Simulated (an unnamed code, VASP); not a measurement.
**One calculation of Al3N, two programs**

```xyz
4
Lattice="2.8568 0.0000 0.0000 -1.4284 2.4740 0.0000 0.0000 0.0000 21.6014" Properties=species:S:1:pos:R:3 pbc="T T T"
Al    1.4284    0.8247    4.0000
Al    0.0000    1.6494    6.3007
Al    0.0000    0.0000    8.6014
N     0.9523    0.0000   10.2614
```

Alike in both runs: task single point; functional PBE; k mesh 9 × 9 × 1; occupations gaussian, width 0.1 eV; collinear spin.

|  | VASP | unnamed code |
| --- | --- | --- |
| version | VASP 6.6.1 | unnamed code |
| potentials or method | VASP PAW PBE potentials, release 64 (Al, N) | scalar-relativistic, plane waves, PAW |
| plane-wave cutoff (eV) | 520 | 420 |
| valence electrons in the cell | 14 | 14 |

|  | VASP | unnamed code | unnamed code less VASP |
| --- | --- | --- | --- |
| gap on the k mesh at the Fermi level (eV) | none | none | - |
| rms of the force components (eV/Å) | 0.885 | 0.890 | +0.0052 |
| net moment per atom (μB) | 0.15 | 0.15 | -0.002 |
| size of the moment on the site where the two differ most (μB) | 0.45 | 0.47 | +0.021 |

Site moments also hang on the region over which each program counts them. Atom by atom the forces differ by 0.008 eV/Å (rms over components). A gap of «none» marks a metal or a gap that the smearing closes.

Time and hardware:

|  | VASP | unnamed code |
| --- | --- | --- |
| wall time | not given | 43 s |
| run on | 1 core | 1 thread |
| processor | Intel Xeon 8259CL | Intel Xeon Platinum 8259CL (Skylake/Cascade Lake) |
| launch command | `mpirun -np 1 vasp_std > vasp.out` | `dft run input.yaml --threads 1 --pin off --max-ram 3072MiB --backend cpu --events-out ev --progress --plain --runs-dir out` |

Each time is that of a single run on a shared host, so it is rough. A run may also have computed things that aren't shown. The unnamed code was a development build.
